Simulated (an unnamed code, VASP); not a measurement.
**KAg: VASP beside the unnamed code**

File INCAR:

```
SYSTEM = KAg
PREC = Accurate ; ENCUT = 600
EDIFF = 1E-6 ; ISMEAR = 0
SIGMA = 0.1 ; LREAL = .FALSE.
LASPH = .TRUE. ; NELM = 100
ALGO = Normal ; ISIF = 3
LWAVE = .FALSE. ; LCHARG = .FALSE.
GGA = PE ; IBRION = 2
NSW = 90 ; EDIFFG = -0.04
```

Contents of KPOINTS:

```
Automatic mesh
0
G
  6 6 4
  0 0 0
```

The input POSCAR:

```
KAg
1.0
    3.9167915089      0.0000000000      0.0000000000
   -1.9583957544      3.3920409480      0.0000000000
    0.0000000000      0.0000000000      3.8202370945
K Ag
1 1
Direct
    0.0000000000      0.0000000000      0.0000000000
    0.6666666667      0.3333333333      0.5000000000
```

Input for the unnamed code:

```yaml
crystal:
  lattice:
    - [3.9167915089, 0.0, 0.0]
    - [-1.9583957544, 3.392040948, 0.0]
    - [0.0, 0.0, 3.8202370945]
  atoms:
    - { symbol: K, position: [0.0, 0.0, 0.0] }
    - { symbol: Ag, position: [0.6666666667, 0.3333333333, 0.5] }
basis:
  ecutwfc: 420
kpoints:
  mp_grid: { grid: [6, 6, 4] }
hamiltonian:
  xc: pbe
scf:
  occupations: { method: gaussian, width: 0.1 }
  lower_state_search: "off"
output:
  forces: true
  stress: true
  eigenvalues: true
relax:
  adjacent_minimum: "off"
  f_tol: 0.04
  max_steps: 70
  cell: { stress_tol: 0.4 }
```

Alike in both runs: task relaxation of cell and atoms; functional PBE; k mesh 6 × 6 × 4; occupations gaussian, width 0.1 eV; no spin polarisation.

|  | VASP | unnamed code |
| --- | --- | --- |
| version | VASP 6.6.1 | unnamed code |
| potentials or method | VASP PAW PBE potentials, release 64 (K_sv, Ag), cutoff 600 eV | scalar-relativistic, plane waves, PAW |
| valence electrons in the cell | 20 | 28 |

The unnamed code gave:

```
gap on the k mesh at the Fermi level, each at its own relaxed structure (eV) : 0.12
relaxed volume (Å³/atom)                                                     : 42.81
relaxed cell length with the largest relative difference (Å)                 : 4.469
```

Q: What did VASP give for the same quantities?

A: gap on the k mesh at the Fermi level, each at its own relaxed structure (eV): 0.14; relaxed volume (Å³/atom): 42.90; relaxed cell length with the largest relative difference (Å): 4.442.

VASP's potentials hold 20 valence electrons a cell and the unnamed code's 28, so a difference there can come from the potentials and not from the codes.

Noted on VASP's run: the volume moved by over 15 %.

Wall times: PBE cell relaxation in the unnamed code, 11 s on one thread of Intel Xeon 6975P-C (Granite Rapids). The hosts were shared with other jobs. The unnamed code was a development build.
